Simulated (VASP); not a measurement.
**Ga2O3: single point with PBE**

Ga2O3:

```
CELL_PARAMETERS angstrom
2.52898 1.46010 4.54132
-2.52898 1.46010 4.54132
0.00000 -2.92021 4.54132
ATOMIC_POSITIONS crystal
Ga 0.35584 0.35584 0.35584
Ga 0.14416 0.14416 0.14416
Ga 0.64416 0.64416 0.64416
Ga 0.85584 0.85584 0.85584
O 0.55310 0.94690 0.25000
O 0.25000 0.55310 0.94690
O 0.94690 0.25000 0.55310
O 0.44690 0.05310 0.75000
O 0.75000 0.44690 0.05310
O 0.05310 0.75000 0.44690
```

```
Program                : VASP 6.6.1
Task                   : single point
Functional             : PBE
Potentials or basis    : VASP PAW PBE potentials, release 64 (Ga_d, O)
Cutoff                 : 600 eV
k mesh                 : 6 × 6 × 6
Occupations            : gaussian, width 0.02 eV
Spin                   : no spin polarisation
Dipole correction      : no
Further INCAR settings : ALGO = Normal; EDIFF = 1e-06; NBANDS = 55
```

```yaml
Pressure: 0.7 GPa
Largest_force: 0.012 eV/Å
Band_gap_on_the_k_mesh: 2.39 eV (least direct gap 2.62 eV)
```

Forces on the atoms (eV/Å):
```
Ga   0.000  0.000  0.012
Ga   0.000  0.000 -0.012
Ga   0.000  0.000 -0.012
Ga   0.000  0.000  0.012
O    0.002  0.000  0.000
O   -0.001  0.002  0.000
O   -0.001 -0.002  0.000
O   -0.002  0.000  0.000
O    0.001 -0.002  0.000
O    0.001  0.002  0.000
```

Stress tensor (GPa, compression positive):
```
0.71 0.00 0.00
0.00 0.71 0.00
0.00 0.00 0.60
```

Levels at points of the mesh, in eV from the valence-band top:
```
           k point  band 41  band 42  band 43  band 44  band 45  band 46  band 47  band 48
(0.00, 0.00, 0.00)    -0.32    -0.31    -0.23    -0.23     2.39     6.30     6.55     8.50
(0.50, 0.00, 0.00)    -0.93    -0.93    -0.15    -0.15     6.00     6.00     6.37     6.37
(0.50, 0.50, 0.00)    -0.82    -0.69    -0.25    -0.15     6.12     6.34     7.23     7.26
(0.50, 0.50, 0.50)    -0.29    -0.29    -0.29    -0.29     5.47     5.47     7.48     7.48
```

Wall time 8.7 min on 1 thread of Oxide Virtual Turin-like Processor (shared host), peak memory 0.37 GiB.

A k mesh can miss the band edges.
